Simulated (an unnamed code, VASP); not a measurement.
**Two plane-wave programs on SnO**

```xyz
4
Lattice="3.7609 0.0000 0.0000 0.0000 3.7609 0.0000 0.0000 0.0000 4.6450" Properties=species:S:1:pos:R:3 pbc="T T T"
Sn    1.8805    0.0000    1.1465
Sn    0.0000    1.8805    3.4985
O     0.0000    0.0000    0.0000
O     1.8805    1.8805    0.0000
```

Alike in both runs: functional LDA; k mesh 10 × 10 × 8; occupations fermi-dirac, width 0.15 eV; no spin polarisation.

The unnamed code relaxed the structure, and its values are those at the end. VASP's run is a single point on that final structure, the one shown.

```csv
,VASP,unnamed code
version,VASP 6.6.1,unnamed code
potentials or method,"VASP PAW LDA potentials, release 64 (Sn_d, O)","scalar-relativistic, plane waves, PAW"
plane-wave cutoff (eV),600,420
valence electrons in the cell,40,40
```

|  | VASP | unnamed code | unnamed code less VASP |
| --- | --- | --- | --- |
| gap on the k mesh at the Fermi level (eV) | none | none | - |
| pressure (GPa) | 0.4 | 0.0 | -0.43 |
| rms of the force components (eV/Å) | 0.057 | 0.000 | -0.0565 |

The unnamed code warns that its potentials were made for another functional, while VASP's fit it. LDA's correlation is that of Perdew and Zunger in VASP and of Perdew and Wang (1992) in the unnamed code. A gap of «none» marks a metal or a gap that the smearing closes.

Run times:

- unnamed code: 78 s of wall time on 2 threads of an Intel Xeon at 2.6 GHz (Ice Lake), started by `dft run input.yaml --threads 2 --pin off --max-ram 6144MiB --backend cpu --events-out ev --progress --plain --runs-dir out`.

Each run was timed once on a host shared with other jobs, which can slow it. The unnamed code's time covers its whole relaxation, of 8 steps. The unnamed code was a development build.
